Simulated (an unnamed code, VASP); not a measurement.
**Ta: VASP beside the unnamed code**

The input POSCAR:

```
Ta
1.0
   -1.5687160000      1.5687160000      1.6099980000
    1.5687160000     -1.5687160000      1.6099980000
    1.5687160000      1.5687160000     -1.6099980000
Ta
1
Direct
    0.0000000000      0.0000000000      0.0000000000
```

File INCAR.step1:

```
ALGO = Normal
EDIFF = 1E-4
ENCUT = 520
GGA = PE
ISMEAR = 0
LASPH = True
LCHARG = False
LREAL = False
LWAVE = True
NBANDS = 12
NELM = 60
PREC = Accurate
SIGMA = 0.15
```

Contents of INCAR.step2:

```
ALGO = Normal
EDIFF = 1E-7
ENCUT = 520
ISIF = 2
ISMEAR = 0
ISTART = 1
LASPH = True
LCHARG = False
LMIXTAU = True
LREAL = False
LWAVE = False
METAGGA = R2SCAN
NBANDS = 12
NELM = 60
PREC = Accurate
SIGMA = 0.15
```

File KPOINTS:

```
k-points
0
Gamma
  20 20 20
```

Input for the unnamed code:

```yaml
crystal:
  lattice:
    - [-1.568716, 1.568716, 1.609998]
    - [1.568716, -1.568716, 1.609998]
    - [1.568716, 1.568716, -1.609998]
  atoms:
    - { symbol: Ta, position: [0.0, 0.0, 0.0] }
basis:
  ecutwfc: 500
kpoints:
  mp_grid: { grid: [20, 20, 20] }
hamiltonian:
  xc: r2scan
scf:
  occupations: { method: gaussian, width: 0.15 }
output:
  forces: true
  stress: true
  eigenvalues: true
```

Change from the starting cell: strain -0.050 along x and y, -0.025 along z, atoms carried along.

Alike in both runs: task single point; functional r2SCAN; k mesh 20 × 20 × 20; occupations gaussian, width 0.15 eV; no spin polarisation.

```csv
,VASP,unnamed code
version,VASP 6.6.1,unnamed code
potentials or method,"VASP PAW PBE potentials, release 64 (Ta_pv)","scalar-relativistic, plane waves, PAW"
plane-wave cutoff (eV),520,500
valence electrons in the cell,11,13
```

The unnamed code gave:

| Property | Result |
| --- | --- |
| gap on the k mesh at the Fermi level (eV) | none |
| pressure (GPa) | 33.6 |
| traceless stress, the component that is largest in VASP (GPa) | -2.88 |

Problem. What did VASP give for the same quantities?

Solution. gap on the k mesh at the Fermi level (eV): none; pressure (GPa): 34.8; traceless stress, the component that is largest in VASP (GPa): -2.87.

VASP's potentials were made for PBE, not for r2SCAN. A gap of «none» marks a metal or a gap that the smearing closes. Both programs put the cell under a high pressure, so it lies far from rest at this level. VASP's potentials hold 11 valence electrons a cell and the unnamed code's 13, so a difference there can come from the potentials and not from the codes.

Neither program's run includes spin-orbit coupling.

Time and hardware:

- unnamed code: 15 s of wall time on 1 thread of an Arm Neoverse V1, started by `dft run input.yaml --threads 1 --pin off --max-ram 2560MiB --backend cpu --events-out ev --progress --plain --runs-dir out`.

Each run was timed once on a shared host, so it is rough. A time includes anything else that the run computed. The unnamed code was a development build. These times show the scale of the cost.
